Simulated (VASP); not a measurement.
Here is a VASP 6.6.1 calculation.

Contents of INCAR:

```
SYSTEM = Bi
PREC = Accurate ; ENCUT = 500
EDIFF = 1E-6 ; ISMEAR = 1
SIGMA = 0.1 ; LREAL = .False.
LASPH = .True. ; NELM = 120
ALGO = Normal ; ISIF = 2
LWAVE = .False. ; LCHARG = .False.
GGA = CA ; NBANDS = 22
GGA_COMPAT = .False.
```

Contents of KPOINTS:

```
regular mesh
0
Gamma
  6 6 6
  0 0 0
```

The input POSCAR:

```
Bi
1.0
    2.2422420930      1.2945590760      3.8813615494
   -2.2422420930      1.2945590760      3.8813615494
    0.0000000000     -2.5891181519      3.8813615494
Bi
2
Direct
    0.2352632620      0.2352632620      0.2352632620
    0.7647367380      0.7647367380      0.7647367380
```

Potentials or basis: VASP PAW LDA potentials, release 64 (Bi_d).

The run is started by

```console
$ cat potpaw_LDA.64/Bi_d/POTCAR > POTCAR
$ mpirun -np 1 vasp_std > vasp.out
```

Problem. Predict the pressure.

Solution. 0.1 GPa.

Problem. What does it give for the largest force?

Solution. 0.020 eV/Å.

Stress tensor (GPa, compression positive):
```
0.15 0.00 0.00
0.00 0.15 0.00
0.00 0.00 0.07
```

The LDA single point behind this (2 atoms in its input) took 33 s of wall time on one MPI rank of Intel Xeon 8481C. The host was shared with other jobs.
